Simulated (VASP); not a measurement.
Tl:

```
Tl
1.0
    -1.95600    1.95600    1.95600
     1.95600   -1.95600    1.95600
     1.95600    1.95600   -1.95600
Tl
1
Direct
  0.00000 0.00000 0.00000
```

This isn't the form of Tl at room conditions, which is hcp.

Program: VASP 6.6.1. Alike in all runs: task single point; no spin polarisation; cell as given.

Problem. Order these runs on this cell by their pressure, lowest first.
A. level LDA; potentials or basis VASP PAW LDA potentials, release 64 (Tl_d); k mesh 15 × 15 × 15; cutoff (eV) 500; smearing tetrahedron
B. level RPBE; potentials or basis VASP PAW PBE potentials, release 64 (Tl_d); k mesh 10 × 10 × 10; cutoff (eV) 500; smearing gaussian 0.1 eV
C. level r2SCAN; potentials or basis VASP PAW PBE potentials, release 64 (Tl_d); k mesh 10 × 10 × 10; cutoff (eV) 520; smearing fermi-dirac 0.05 eV

Solution. A (-3.1 GPa), C (0.0 GPa), B (3.1 GPa).

Caveats: the PAW data sets were made with another functional, which shifts forces and pressure a little (at least some runs); the cell stands under tension (at least some runs); tetrahedron occupations give inexact forces and stress in metals (at least some runs); the cell stands under pressure (at least some runs).

Wall time of the runs: RPBE single point, 12 s on one MPI rank of AMD EPYC 7R13 (Zen 3); LDA single point, 17 s on one MPI rank of AMD EPYC 9R45 (Zen 5); r2SCAN single point, 35 s on one MPI rank of Intel Xeon 6975P-C (Granite Rapids). The times give a sense of scale, and aren't a controlled comparison. The hosts were shared, so the times are rough.
